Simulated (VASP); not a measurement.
Input of a VASP 6.6.1 run:

The input INCAR:

```
ALGO = Fast ; EDIFF = 1E-6
ENCUT = 520 ; GGA = PS
ISIF = 2 ; ISMEAR = 0
LASPH = True ; LCHARG = False
LREAL = False ; LWAVE = False
NBANDS = 19 ; NELM = 80
PREC = Accurate ; SIGMA = 0.15
```

KPOINTS

```
k-points
0
Gamma
  18 18 10
```

The input POSCAR:

```
Ti
1.0
    2.9499978604      0.0000000000      0.0000000000
   -1.4749989302      2.5547730882      0.0000000000
    0.0000000000      0.0000000000      4.4985600000
Ti
2
Direct
    0.3333333333      0.6666666667      0.2500000000
    0.6666666667      0.3333333333      0.7500000000
```

Potentials or basis: VASP PAW PBE potentials, release 64 (Ti_sv).

Command:

```bash
$ cat potpaw_PBE.64/Ti_sv/POTCAR > POTCAR
$ mpirun -np 1 vasp_std > vasp.out
```

Problem. Predict the pressure.

Solution. -1.9 GPa.

Problem. What does it give for the band gap on the k mesh?

Solution. Zero (bands 12 and 13 overlap by 1.10 eV).

Stress tensor (GPa, compression positive):
```
-3.23  0.00  0.00
 0.00 -3.23  0.00
 0.00  0.00  0.81
```

Caveat: the cell differs from its parent crystal (strain +0.000 along x and y, -0.040 along z); the PAW data sets were made with another functional, which shifts forces and pressure a little.

Timing: the PBEsol single point behind this (2 atoms in its input) needed 4.5 min (wall time) on one MPI rank of AMD EPYC 9R45 (Zen 5). The host was shared, so the time is rough.
